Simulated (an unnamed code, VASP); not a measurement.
This is a calculation of HgSe for VASP 6.6.1.

The input INCAR:

```
PREC = Accurate
ENCUT = 500
EDIFF = 1E-7
ISMEAR = -1
SIGMA = 0.05
LREAL = False
LASPH = True
NELM = 120
ALGO = Normal
ISIF = 3
LWAVE = False
LCHARG = False
GGA = PE
IVDW = 13
IBRION = 2
NSW = 80
EDIFFG = -0.005
GGA_COMPAT = False
NELMIN = 4
```

Contents of KPOINTS:

```
Automatic mesh
0
Gamma
  8 8 8
```

POSCAR

```
HgSe
1.0
    0.0000000000      3.0390000000      3.0390000000
    3.0390000000      0.0000000000      3.0390000000
    3.0390000000      3.0390000000      0.0000000000
Hg Se
1 1
Direct
    0.0000000000      0.0000000000      0.0000000000
    0.7500000000      0.7500000000      0.7500000000
```

Potentials or basis: VASP PAW PBE potentials, release 64 (Hg, Se).

Run with:

```console
$ cat potpaw_PBE.64/Hg/POTCAR potpaw_PBE.64/Se/POTCAR > POTCAR
$ mpirun -np 1 vasp_std > vasp.out
```

Translate it to the unnamed code. Potentials there: all-electron LAPW, scalar-relativistic.

As run (the cutoff follows the program's own potentials):

The input input.yaml:

```yaml
crystal:
  lattice:
    - [0.0, 3.039, 3.039]
    - [3.039, 0.0, 3.039]
    - [3.039, 3.039, 0.0]
  atoms:
    - { symbol: Hg, position: [0.0, 0.0, 0.0] }
    - { symbol: Se, position: [0.75, 0.75, 0.75] }
kpoints:
  mp_grid: { grid: [8, 8, 8] }
scf:
  occupations: { method: fermi_dirac, width: 0.05 }
hamiltonian:
  xc: pbe
  dispersion: d4
  pseudopotentials: { kind: all_electron, lapw: { basis_error: 0.001 } }
output:
  forces: true
  stress: true
relax:
  f_tol: 0.005
  max_steps: 60
  cell: {}
```

Potentials or basis: all-electron LAPW, scalar-relativistic.

The run is started by

```bash
$ dft run input.yaml --threads 1 --pin off --max-ram 3072MiB --backend cpu --events-out ev --progress --plain --runs-dir out
```

Both were run:

|  | VASP | unnamed code | unnamed code less VASP |
| --- | --- | --- | --- |
| relaxed volume (Å³/atom) | 29.55 | 29.40 | -0.143 |
| relaxed cell length with the largest relative difference (Å) | 4.372 | 4.365 | -0.0071 |

The unnamed code ran all-electron here, and VASP with PAW potentials.

Neither program's run includes spin-orbit coupling.

Run times:

- unnamed code: 45 s of wall time on 1 thread of an Intel Xeon Platinum 8488C (Sapphire Rapids), started by `dft run input.yaml --threads 1 --pin off --max-ram 3072MiB --backend cpu --events-out ev --progress --plain --runs-dir out`.

Each time is that of a single run on a host shared with other jobs, which can slow it. The unnamed code's time covers its whole relaxation, of 5 steps. The unnamed code was a development build.
